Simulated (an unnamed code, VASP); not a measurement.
KAl in VASP and in the unnamed code

File INCAR:

```
SYSTEM = KAl
PREC = Accurate
ENCUT = 520
EDIFF = 1E-6
ISMEAR = 0
SIGMA = 0.1
LREAL = .FALSE.
LASPH = .TRUE.
NELM = 80
ALGO = Fast
ISIF = 2
LWAVE = .FALSE.
LCHARG = .FALSE.
GGA = PE
NBANDS = 13
```

Contents of KPOINTS:

```
regular mesh
0
G
  6 6 6
  0 0 0
```

The input POSCAR:

```
KAl
1.0
    3.7159064500      0.0000000000      0.0000000000
    0.0000000000      3.7159064500      0.0000000000
    0.0000000000      0.0000000000      3.7159064500
K Al
1 1
Direct
    0.5000000000      0.5000000000      0.5000000000
    0.0000000000      0.0000000000      0.0000000000
```

Input for the unnamed code:

```yaml
crystal:
  lattice:
    - [3.71590645, 0.0, 0.0]
    - [0.0, 3.71590645, 0.0]
    - [0.0, 0.0, 3.71590645]
  atoms:
    - { symbol: K, position: [0.5, 0.5, 0.5] }
    - { symbol: Al, position: [0.0, 0.0, 0.0] }
basis:
  ecutwfc: 420
kpoints:
  mp_grid: { grid: [6, 6, 6] }
hamiltonian:
  xc: pbe
scf:
  occupations: { method: gaussian, width: 0.1 }
  lower_state_search: "off"
output:
  forces: true
  stress: true
  eigenvalues: true
```

Change from the starting cell: species swapped into the TmIr type (Pm-3m, No. 221).

Alike in both runs: task single point; functional PBE; k mesh 6 × 6 × 6; occupations gaussian, width 0.1 eV; no spin polarisation.

|  | VASP | unnamed code |
| --- | --- | --- |
| version | VASP 6.6.1 | unnamed code |
| potentials or method | VASP PAW PBE potentials, release 64 (K_sv, Al) | scalar-relativistic, plane waves, PAW |
| plane-wave cutoff (eV) | 520 | 420 |
| valence electrons in the cell | 12 | 12 |

|  | VASP | unnamed code | unnamed code less VASP |
| --- | --- | --- | --- |
| gap on the k mesh at the Fermi level (eV) | none | none | - |
| pressure (GPa) | 7.9 | 7.8 | -0.08 |

A gap of «none» marks a metal or a gap that the smearing closes.

Run times:

- unnamed code: 0.5 s of wall time on 1 thread of an AMD EPYC 9R45 (Zen 5), started by `dft run input.yaml --threads 1 --pin off --max-ram 2048MiB --backend cpu --events-out ev --progress --plain --runs-dir out`.

Each run was timed once on a host shared with other jobs, which can slow it. A run may also have computed things that aren't shown. The unnamed code was a development build. These times show the scale of the cost.
